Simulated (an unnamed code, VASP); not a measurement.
**Ga3Si2N: VASP beside the unnamed code**

```xyz
6
Lattice="5.3219 0.0000 0.0000 -2.6610 4.6089 0.0000 0.0000 0.0000 4.0453" Properties=species:S:1:pos:R:3 pbc="T T T"
Ga    1.3305    2.3045    2.0226
Ga    2.6610    0.0000    2.0226
Ga   -1.3305    2.3045    2.0226
Si    2.6610    1.5363    0.0000
Si    0.0000    3.0726    0.0000
N     0.0000    0.0000    0.0000
```

Change from the starting cell: species swapped into the EuAl2Ag3 type (P6/mmm, No. 191).

Alike in both runs: task single point; functional PBE; k mesh 6 × 6 × 4; occupations gaussian, width 0.1 eV; no spin polarisation.

```csv
,VASP,unnamed code
version,VASP 6.6.1,unnamed code
potentials or method,"VASP PAW PBE potentials, release 64 (Ga_d, Si, N)","scalar-relativistic, plane waves, PAW"
plane-wave cutoff (eV),600,420
valence electrons in the cell,52,52
```

```csv
,VASP,unnamed code,unnamed code less VASP
gap on the k mesh at the Fermi level (eV),none,none,-
pressure (GPa),5.8,5.8,-0.04
"traceless stress, the component that is largest in VASP (GPa)",5.03,5.02,-0.006
```

A gap of «none» marks a metal or a gap that the smearing closes. The functional is the same, so the differences come from potentials, cutoffs and numerics.

The k mesh is coarse, so the values compare programs but aren't converged.

Cost of the runs:

- unnamed code: 5.2 s of wall time on 1 thread of an Arm Neoverse V1, started by `dft run input.yaml --threads 1 --pin off --max-ram 2048MiB --backend cpu --events-out ev --progress --plain --runs-dir out`.

Each time is that of a single run on a shared host, so it is rough. A run may also have computed things that aren't shown. The unnamed code was a development build.
